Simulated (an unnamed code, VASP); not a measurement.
## As in VASP and in the unnamed code

```
As
1.0
     2.70368    0.00000    0.00000
     0.00000    2.70368    0.00000
     0.00000    0.00000    5.40736
As
2
Cartesian
  1.1288 1.3103 1.3138
  1.5749 1.3934 4.0935
```

Alike in both runs: task single point; functional PBE-based screened hybrid with a share of 0.05 of exact exchange and HFSCREEN = 0.2; k mesh 5 × 5 × 3; occupations fermi-dirac, width 0.05 eV; no spin polarisation.

```csv
,VASP,unnamed code
version,VASP 6.6.1,unnamed code
potentials or method,"VASP PAW PBE potentials, release 64 (As)",unnamed-code PAW
plane-wave cutoff (eV),520,420
valence electrons in the cell,10,30
```

The unnamed code gave:

- gap on the k mesh at the Fermi level (eV): none
- pressure (GPa): 1.5
- traceless stress, the component that is largest in VASP (GPa): -6.44
- rms of the force components (eV/Å): 0.157

Problem. Estimate VASP's values.

Solution. gap on the k mesh at the Fermi level (eV): none; pressure (GPa): 1.5; traceless stress, the component that is largest in VASP (GPa): -6.44; rms of the force components (eV/Å): 0.155.

VASP's potentials were made for PBE, not for PBE-based screened hybrid. Atom by atom the forces differ by 0.003 eV/Å (rms over components). A gap of «none» marks a metal or a gap that the smearing closes. With one functional, cell and mesh, what is left measures potentials, basis and numerics. VASP's potentials hold 10 valence electrons a cell and the unnamed code's 30, so a difference there can come from the potentials and not from the codes.

The k mesh is coarse, so the values compare programs but aren't converged.

How long it took:

- unnamed code: 10 s of wall time on 1 NVIDIA H100 GPU, with 2 threads of an AMD EPYC 7R13 (Zen 3).

Each run was timed once on a host shared with other jobs, which can slow it. A time includes anything else that the run computed. The unnamed code was a development build. These times show the scale of the cost.
